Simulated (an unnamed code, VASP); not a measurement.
**One calculation of I, two programs**

```
CELL_PARAMETERS angstrom
0.00000 2.36560 3.90984
2.19225 0.00000 3.90984
2.19225 2.36560 0.00000
ATOMIC_POSITIONS crystal
I 0.00000 0.00000 0.00000
```

Alike in both runs: task relaxation of cell and atoms; functional RPBE; dispersion D3(BJ); k mesh 9 × 9 × 9; occupations fermi-dirac, width 0.05 eV; no spin polarisation.

```csv
,VASP,unnamed code
version,VASP 6.6.1,unnamed code
potentials or method,"VASP PAW PBE potentials, release 64 (I)",unnamed-code PAW
plane-wave cutoff (eV),600,420
valence electrons in the cell,7,17
```

The unnamed code gave:

- relaxed volume (Å³/atom): 26.14
- relaxed length of the cell vector where the two differ most in proportion (Å): 3.607

What did VASP give for the same quantities?

Relaxed volume (Å³/atom): 26.06; relaxed length of the cell vector where the two differ most in proportion (Å): 3.602.

VASP's potentials were made for PBE, not for RPBE. VASP's potentials hold 7 valence electrons a cell and the unnamed code's 17, so a difference there can come from the potentials and not from the codes.

Spin-orbit coupling is off throughout. Noted on VASP's run: the volume moved by over 15 %. Noted on the unnamed code's run: the volume moved by over 15 %; the plane-wave basis is chosen anew once the cell has moved, so the energies of steps on either side of that aren't comparable.

How long it took:

- unnamed code: 17 s of wall time on 2 threads of an Intel Xeon at 2.7 GHz, started by `dft run input.yaml --threads 2 --pin off --max-ram 5632MiB --backend cpu --events-out ev --progress --plain --runs-dir out`.

Each run was timed once on a shared host, so it is rough. The unnamed code's time covers its whole relaxation, of 14 steps. The unnamed code was a development build.
